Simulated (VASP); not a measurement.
# GaSb (I-4m2) in VASP: notebook

Runs on GaSb. Level: r2SCAN. Tasks: single point.

Everything below comes from runs of VASP 6.6.1. Logs are shortened: lines on timing, memory, paths and dates and some standing lists are left out, and cuts for length are marked.

### Step 1. The cell of the first run

The structure is tetragonal, space group I-4m2 (No. 119). Conventional cell: a = 4.336 Å, b = 4.336 Å, c = 6.316 Å, α = 90.00°, β = 90.00°, γ = 90.00°. Within 3.5 Å of Ga (site symmetry -4m2) lie 4 Sb at 2.68 Å. Sb (site symmetry -4m2) has 4 Ga at 2.68 Å within 3.5 Å.

### Step 2. Single point, r2SCAN (uniaxial z strain +3.0%)

The input, POSCAR:

```
GaSb
1.0
    0.0000000000      3.0658787979      3.1578551619
    3.0658787979      0.0000000000      3.1578551619
    3.0658787979      3.0658787979      0.0000000000
Ga Sb
1 1
Direct
    0.0000000000      0.0000000000      0.0000000000
    0.2500000000      0.2500000000      0.2500000000
```

The input, INCAR.step1:

```
SYSTEM = GaSb
PREC = Accurate
ENCUT = 550
ISMEAR = -1
SIGMA = 0.02
LREAL = .FALSE.
LASPH = .TRUE.
NELM = 120
NBANDS = 21
GGA = PE
ALGO = Normal
EDIFF = 1E-5
LWAVE = .TRUE.
LCHARG = .FALSE.
GGA_COMPAT = .FALSE.
```

The input, INCAR.step2:

```
SYSTEM = GaSb
PREC = Accurate
ENCUT = 550
EDIFF = 1E-6
ISMEAR = -1
SIGMA = 0.02
LREAL = .FALSE.
LASPH = .TRUE.
NELM = 120
ALGO = Normal
ISIF = 2
LWAVE = .FALSE.
LCHARG = .TRUE.
METAGGA = R2SCAN
LMIXTAU = .TRUE.
LELF = .TRUE.
LVHAR = .TRUE.
NBANDS = 21
ISTART = 1
GGA_COMPAT = .FALSE.
```

The input, KPOINTS:

```
Automatic mesh
0
G
  8 8 8
  0 0 0
```

Potentials or basis: VASP PAW PBE potentials, release 64 (Ga_d, Sb_d_GW).

The run is started by

```sh
> cat potpaw_PBE.64/Ga_d/POTCAR potpaw_PBE.64/Sb_d_GW/POTCAR > POTCAR
> cp INCAR.step1 INCAR
> mpirun -np 1 vasp_std > vasp.out
> cp INCAR.step2 INCAR
> mpirun -np 1 vasp_std > vasp.out
```

OUTCAR:

```text
SYSTEM = GaSb
   PREC = Accurate
   ENCUT = 550
   EDIFF = 1E-6
   ISMEAR = -1
   LREAL = .FALSE.
   LASPH = .TRUE.
   NELM = 120
   ISIF = 2
   METAGGA = R2SCAN
   ISTART = 1

 ion  position               nearest neighbor table
   1  0.000  0.000  0.000-   2 2.68   2 2.68   2 2.68   2 2.68
   2  0.250  0.250  0.250-   1 2.68   1 2.68   1 2.68   1 2.68

  LATTYP: Found a body centered tetragonal cell.
 ALAT       =     4.3358073766
 C/A-ratio  =     1.4566399693

  Lattice vectors:

 A1 = (  -3.0658787979,   0.0000000000,   3.1578551619)
 A2 = (   3.0658787979,   0.0000000000,   3.1578551619)
 A3 = (   0.0000000000,   3.0658787979,  -3.1578551619)

Analysis of symmetry for initial positions (statically):
=====================================================================
 Subroutine PRICEL returns:
 Original cell was already a primitive cell.

 Routine SETGRP: Setting up the symmetry group for a
 body centered tetragonal supercell.

 Subroutine GETGRP returns: Found  8 space group operations
 (whereof  8 operations were pure point group operations)
 out of a pool of 16 trial point group operations.

The static configuration has the point symmetry D_2d.

Analysis of symmetry for dynamics (positions and initial velocities):
=====================================================================
 Subroutine PRICEL returns:
 Original cell was already a primitive cell.

 Routine SETGRP: Setting up the symmetry group for a
 body centered tetragonal supercell.

 Subroutine GETGRP returns: Found  8 space group operations
 (whereof  8 operations were pure point group operations)
 out of a pool of 16 trial point group operations.

The dynamic configuration has the point symmetry D_2d.

 Subroutine INISYM returns: Found  8 space group operations
 (whereof  8 operations are pure point group operations),
 and found     1 'primitive' translations

----------------------------------------------------------------------------------------

                                     Primitive cell

  volume of cell :      59.3652

  direct lattice vectors                    reciprocal lattice vectors
     0.000000000  3.065878798  3.157855162    -0.163085377  0.163085377  0.158335318
     3.065878798  0.000000000  3.157855162     0.163085377 -0.163085377  0.158335318
     3.065878798  3.065878798  0.000000000     0.163085377  0.163085377 -0.158335318

  length of vectors
     4.401325031  4.401325031  4.335807377     0.279756596  0.279756596  0.279756596

  position of ions in fractional coordinates (direct lattice)
     0.000000000  0.000000000  0.000000000
     0.250000000  0.250000000  0.250000000

  ion indices of the primitive-cell ions
   primitive index   ion index
                 1           1
                 2           2

----------------------------------------------------------------------------------------

 KPOINTS: Automatic mesh

Automatic generation of k-mesh.
 Grid dimensions read from file:
 generate k-points for:    8    8    8

 Generating k-lattice:

  Cartesian coordinates                     Fractional coordinates (reciprocal lattice)
    -0.020385672  0.020385672  0.019791915     0.125000000  0.000000000  0.000000000
     0.020385672 -0.020385672  0.019791915     0.000000000  0.125000000  0.000000000
     0.020385672  0.020385672 -0.019791915    -0.000000000 -0.000000000  0.125000000

  Length of vectors
     0.034969575  0.034969575  0.034969575

  Shift w.r.t. Gamma in fractional coordinates (k-lattice)
     0.000000000  0.000000000  0.000000000

 Subroutine IBZKPT returns following result:
 ===========================================

 Found     59 irreducible k-points:

 Following reciprocal coordinates:
            Coordinates               Weight
  0.000000  0.000000  0.000000      1.000000
  0.125000  0.000000  0.000000      8.000000
  0.250000  0.000000  0.000000      8.000000
  0.375000  0.000000  0.000000      8.000000
  0.500000  0.000000  0.000000      4.000000
  0.125000  0.125000  0.000000      2.000000
[... 16 lines left out ...]
  0.250000  0.000000  0.125000     16.000000
  0.375000  0.000000  0.125000     16.000000
 [... further k-points ...]
   k-points           NKPTS =     59   k-points in BZ     NKDIM =     59   number of bands    NBANDS=     21
   number of dos      NEDOS =    301   number of ions     NIONS =      2
   total plane-waves  NPLWV =  46656
   dimension x,y,z NGX =    36 NGY =   36 NGZ =   36
   dimension x,y,z NGXF=    72 NGYF=   72 NGZF=   72
   ions per type =               1   1
   NGX,Y,Z   is equivalent  to a cutoff of  13.60, 13.60, 13.80 a.u.
   NGXF,Y,Z  is equivalent  to a cutoff of  27.20, 27.20, 27.61 a.u.
 SYSTEM =  GaSb
   PREC   = accura    normal or accurate (medium, high low for compatibility)
   ISTART =      1    job   : 0-new  1-cont  2-samecut
   ICHARG =      0    charge: 1-file 2-atom 10-const
   ISPIN  =      1    spin polarized calculation?
   LNONCOLLINEAR =      F non collinear calculations
   LSORBIT =      F    spin-orbit coupling
   LASPH  =      T    aspherical Exc in radial PAW
   ENCUT  =  550.0 eV  40.42 Ry    6.36 a.u.   8.42  8.42  8.29*2*pi/ulx,y,z
   NELM   =    120;   NELMIN=  2; NELMDL=  0     # of ELM steps
   EDIFF  = 0.1E-05   stopping-criterion for ELM
   LREAL  =      F    real-space projection
   EDIFFG = 0.1E-04   stopping-criterion for IOM
   NSW    =      0    number of steps for IOM
   IBRION =     -1    ionic relax: 0-MD 1-quasi-New 2-CG
   NFREE  =      0    steps in history (QN), initial steepest desc. (CG)
   ISIF   =      2    stress and relaxation
   ISYM   =      2    0-nonsym 1-usesym 2-fastsym
   POTIM  = 0.5000    time-step for ionic-motion
   TEBEG  =    0.0;   TEEND  =   0.0 temperature during run
   PSTRESS=    0.0 pullay stress
   NELECT =      28.0000    total number of electrons
   NUPDOWN=      -1.0000    fix difference up-down
   EMIN   =  10.00;   EMAX   =-10.00  energy-range for DOS
   EFERMI =   0.00;   METHOD = LEGACY
   ISMEAR =    -1;   SIGMA  =   0.02  broadening in eV -4-tet -1-fermi 0-gaus
   EFERMI_NEDOS =   21; number of points for ismear=-14 and -15
   IALGO  =     38    algorithm
   IMIX   =      4    mixing-type and parameters
     AMIX     =   0.40;   BMIX     =  1.00
     AMIX_MAG =   1.60;   BMIX_MAG =  1.00
  volume/ion in A,a.u.               =      29.68       200.31
  Fermi-wavevector in a.u.,A,eV,Ry     =   1.274335  2.408143 22.094889  1.623929
  Thomas-Fermi vector in A             =   2.407108
   LORBIT       =      0    0 simple, 1 ext, 2 COOP (PROOUT), +10 PAW based schemes
   METAGGA = R2SCAN    functional components
   LHFCALC =     F    Hartree Fock is set to
   AEXX    =    0.0000 exact exchange contribution
   IVDW    =     0    specifies the selected vdW correction
   LEPSILON=     F    determine dielectric tensor
   LRPA    =     F    only Hartree local field effects (RPA)
 non-spin polarized calculation
  energy-cutoff  :      550.00
  volume of cell :       59.37
 maximum number of plane-waves:      1764
 NGX is ok and might be reduce to    36

 number of electron      27.9999991 magnetization

 Free energy of the ion-electron system (eV)
  ---------------------------------------------------
  ext. energy  EPLUGINS =         0.00000000
  ---------------------------------------------------
  free energy    TOTEN  =       -37.62015818 eV

  energy without entropy =      -37.62010628  energy(sigma->0) =      -37.62013223

 E-fermi :   3.4591     XC(G=0):  -9.8928

 val. band max:        3.3977527882   @ k =   0.0000   0.0000   0.0000
 cond. band min:       3.5056043872   @ k =   0.0000   0.0000   0.0000
 fundamental gap:      0.1078515991
 Fermi energy:         3.4590879337

 k-point     1 :       0.0000    0.0000    0.0000
  band No.  band energies     occupation
      1     -26.0913      2.00000
      2     -26.0913      2.00000
      3     -26.0901      2.00000
      4     -26.0689      2.00000
      5     -26.0673      2.00000
      6     -12.0923      2.00000
[... 13 lines left out ...]
     20      12.1847      0.00000
     21      12.7258      0.00000

 k-point     2 :       0.1250    0.0000    0.0000
  band No.  band energies     occupation
      1     -26.0912      2.00000
      2     -26.0909      2.00000
      3     -26.0897      2.00000
      4     -26.0688      2.00000
      5     -26.0672      2.00000
      6     -12.0940      2.00000
[... 13 lines left out ...]
     20      11.4590      0.00000
     21      11.8311      0.00000

 k-point     3 :       0.2500    0.0000    0.0000
  band No.  band energies     occupation
      1     -26.0909      2.00000
      2     -26.0900      2.00000
      3     -26.0887      2.00000
      4     -26.0684      2.00000
      5     -26.0671      2.00000
      6     -12.1027      2.00000
[... 13 lines left out ...]
     20      11.4206      0.00000
     21      11.4938      0.00000

 k-point     4 :       0.3750    0.0000    0.0000
  band No.  band energies     occupation
      1     -26.0907      2.00000
      2     -26.0891      2.00000
      3     -26.0877      2.00000
      4     -26.0679      2.00000
      5     -26.0669      2.00000
      6     -12.1117      2.00000
[... 13 lines left out ...]
     20      12.3576      0.00000
     21      12.4914      0.00000

 k-point     5 :       0.5000    0.0000    0.0000
  band No.  band energies     occupation
      1     -26.0906      2.00000
      2     -26.0887      2.00000
      3     -26.0873      2.00000
      4     -26.0677      2.00000
      5     -26.0668      2.00000
      6     -12.1154      2.00000
[... 13 lines left out ...]
     20      13.6761      0.00000
     21      13.8385      0.00000

 k-point     6 :       0.1250    0.1250    0.0000
  band No.  band energies     occupation
      1     -26.0905      2.00000
      2     -26.0905      2.00000
      3     -26.0905      2.00000
      4     -26.0691      2.00000
      5     -26.0669      2.00000
      6     -12.0990      2.00000
[... 13 lines left out ...]
     20      10.6535      0.00000
     21      12.9330      0.00000

 k-point     7 :       0.2500    0.1250    0.0000
  band No.  band energies     occupation
      1     -26.0906      2.00000
      2     -26.0896      2.00000
      3     -26.0895      2.00000
      4     -26.0691      2.00000
      5     -26.0665      2.00000
      6     -12.1059      2.00000
[... 13 lines left out ...]
     20      11.8261      0.00000
     21      12.5827      0.00000
[... 291 lines left out ...]
      1     -26.0907      2.00000
      2     -26.0872      2.00000
      3     -26.0866      2.00000
      4     -26.0692      2.00000
      5     -26.0655      2.00000
      6     -12.1271      2.00000
[... 13 lines left out ...]
     20      12.7852      0.00000
     21      15.7302      0.00000

 k-point    21 :       0.5000    0.5000    0.0000
  band No.  band energies     occupation
      1     -26.0929      2.00000
      2     -26.0858      2.00000
      3     -26.0858      2.00000
      4     -26.0702      2.00000
      5     -26.0646      2.00000
      6     -12.1324      2.00000
[... 13 lines left out ...]
     20      14.4467      0.00000
     21      15.4234      0.00000

 k-point    22 :       0.1250    0.0000    0.1250
  band No.  band energies     occupation
      1     -26.0918      2.00000
      2     -26.0905      2.00000
      3     -26.0891      2.00000
      4     -26.0686      2.00000
      5     -26.0674      2.00000
      6     -12.0953      2.00000
[... 13 lines left out ...]
     20      10.7942      0.00000
     21      12.5094      0.00000

 k-point    23 :       0.2500    0.0000    0.1250
  band No.  band energies     occupation
      1     -26.0919      2.00000
      2     -26.0897      2.00000
      3     -26.0880      2.00000
      4     -26.0684      2.00000
      5     -26.0672      2.00000
      6     -12.1037      2.00000
[... 13 lines left out ...]
     20      11.8594      0.00000
     21      12.3971      0.00000

 k-point    24 :       0.3750    0.0000    0.1250
  band No.  band energies     occupation
      1     -26.0914      2.00000
      2     -26.0889      2.00000
      3     -26.0870      2.00000
      4     -26.0680      2.00000
      5     -26.0670      2.00000
      6     -12.1124      2.00000
[... 13 lines left out ...]
     20      12.3199      0.00000
     21      13.1729      0.00000

 [... further k-points ...]

------------------------ aborting loop because EDIFF is reached ----------------------------------------

  FORCE on cell =-STRESS in cart. coord.  units (eV):
  Direction    XX          YY          ZZ          XY          YZ          ZX
  --------------------------------------------------------------------------------------
  -------------------------------------------------------------------------------------
  Total       -0.3601683     -0.3601683     -0.9179395      0.0000000      0.0000000      0.0000000
  in kB       -9.7203957     -9.7203957    -24.7737910      0.0000000      0.0000000      0.0000000
  external PRESSURE =     -14.7381942 kB  Pullay stress =       0.0000000 kB

 VOLUME and BASIS-vectors are now :
 -----------------------------------------------------------------------------
  energy-cutoff  :      550.00
  volume of cell :       59.37
      direct lattice vectors                 reciprocal lattice vectors
     0.000000000  3.065878798  3.157855162    -0.163085377  0.163085377  0.158335318
     3.065878798  0.000000000  3.157855162     0.163085377 -0.163085377  0.158335318
     3.065878798  3.065878798  0.000000000     0.163085377  0.163085377 -0.158335318

 POSITION                                       TOTAL-FORCE (eV/Angst)
 -----------------------------------------------------------------------------------
      0.00000      0.00000      0.00000        -0.000000     -0.000000     -0.000000
      1.53294      1.53294      1.57893         0.000000      0.000000      0.000000
 -----------------------------------------------------------------------------------
    total drift:                               -0.000001     -0.000001      0.000002

  FREE ENERGIE OF THE ION-ELECTRON SYSTEM (eV)
  ---------------------------------------------------
  free  energy   TOTEN  =       -37.6201581768 eV

  energy  without entropy=      -37.6201062765  energy(sigma->0) =      -37.62013223
```

Wall time 5.1 min (1 thread of Intel Xeon Platinum 8259CL at 2.50GHz (Skylake/Cascade Lake), shared host); peak memory 0.29 GiB.

What came out:

```
Free energy            : -37.6202 eV
Pressure               : -1.5 GPa
Band gap on the k mesh : 0.11 eV
```

Caveat: the cell differs from its parent crystal (uniaxial z strain +3.0%); semilocal functionals underestimate gaps, and a narrow one can read as zero; the PAW data sets were made with another functional, which shifts forces and pressure a little; spin-orbit coupling is left out, which moves the levels of the heavy elements. A k mesh can miss the band edges.

### Step 3. Single point, r2SCAN (uniaxial z strain -1.0%)

The input, POSCAR:

```
GaSb
1.0
    0.0000000000      3.0658787979      3.0352200099
    3.0658787979      0.0000000000      3.0352200099
    3.0658787979      3.0658787979      0.0000000000
Ga Sb
1 1
Direct
    0.0000000000      0.0000000000      0.0000000000
    0.2500000000      0.2500000000      0.2500000000
```

The input, INCAR.step1:

```
SYSTEM = GaSb
PREC     = Accurate       ! precision mode
ENCUT    = 550            ! plane-wave cutoff, eV
ISMEAR   = -1             ! smearing method
SIGMA    = 0.02           ! smearing width, eV
LREAL    = .FALSE.        ! projectors in reciprocal space
LASPH    = .TRUE.         ! aspherical terms in the spheres
NELM     = 120            ! most SCF steps
NBANDS   = 21             ! bands
GGA      = PE             ! functional
ALGO     = Normal         ! electronic algorithm
EDIFF    = 1E-5           ! SCF threshold, eV
LWAVE    = .TRUE.         ! write WAVECAR
LCHARG   = .FALSE.        ! write CHGCAR
GGA_COMPAT= .FALSE.
```

The input, INCAR.step2:

```
SYSTEM = GaSb
PREC     = Accurate       ! precision mode
ENCUT    = 550            ! plane-wave cutoff, eV
EDIFF    = 1E-6           ! SCF threshold, eV
ISMEAR   = -1             ! smearing method
SIGMA    = 0.02           ! smearing width, eV
LREAL    = .FALSE.        ! projectors in reciprocal space
LASPH    = .TRUE.         ! aspherical terms in the spheres
NELM     = 120            ! most SCF steps
ALGO     = Normal         ! electronic algorithm
ISIF     = 2              ! what is computed and relaxed
LWAVE    = .FALSE.        ! write WAVECAR
LCHARG   = .TRUE.         ! write CHGCAR
METAGGA  = R2SCAN         ! meta-GGA
LMIXTAU  = .TRUE.       
LELF     = .TRUE.         ! ELF
LVHAR    = .TRUE.       
NBANDS   = 21             ! bands
ISTART   = 1            
GGA_COMPAT= .FALSE.
```

KPOINTS is that of step 2.

Potentials or basis: VASP PAW PBE potentials, release 64 (Ga_d, Sb_d_GW).

The run is started by

```sh
> cat potpaw_PBE.64/Ga_d/POTCAR potpaw_PBE.64/Sb_d_GW/POTCAR > POTCAR
> cp INCAR.step1 INCAR
> mpirun -np 1 vasp_std > vasp.out
> cp INCAR.step2 INCAR
> mpirun -np 1 vasp_std > vasp.out
```

Wall time 3 min (1 thread of Intel Xeon Platinum 8559C (Emerald Rapids), shared host); peak memory 0.28 GiB.

Results (log left out):

- Free energy: -37.6313 eV
- Pressure: 0.6 GPa
- Band gap on the k mesh: 0.43 eV

Stress tensor (GPa, compression positive):
```
0.39 0.00 0.00
0.00 0.39 0.00
0.00 0.00 0.90
```

Levels at points of the mesh, in eV from the valence-band top:
```tsv
k point	band 12	band 13	band 14	band 15	band 16	band 17
(0.00, 0.00, 0.00)	-0.06	-0.06	0.00	0.43	2.93	2.96
(0.50, 0.00, 0.00)	-6.63	-1.30	-1.22	0.65	3.96	4.02
(0.50, 0.50, 0.00)	-7.06	-2.78	-2.78	1.03	1.40	9.29
(0.50, 0.00, 0.50)	-7.11	-2.73	-2.72	1.11	1.46	9.27
```

Caveat: the cell differs from its parent crystal (uniaxial z strain -1.0%); semilocal functionals underestimate gaps, and a narrow one can read as zero; the PAW data sets were made with another functional, which shifts forces and pressure a little; spin-orbit coupling is left out, which moves the levels of the heavy elements. A k mesh can miss the band edges.

(Part 1 of 2 ends here.)
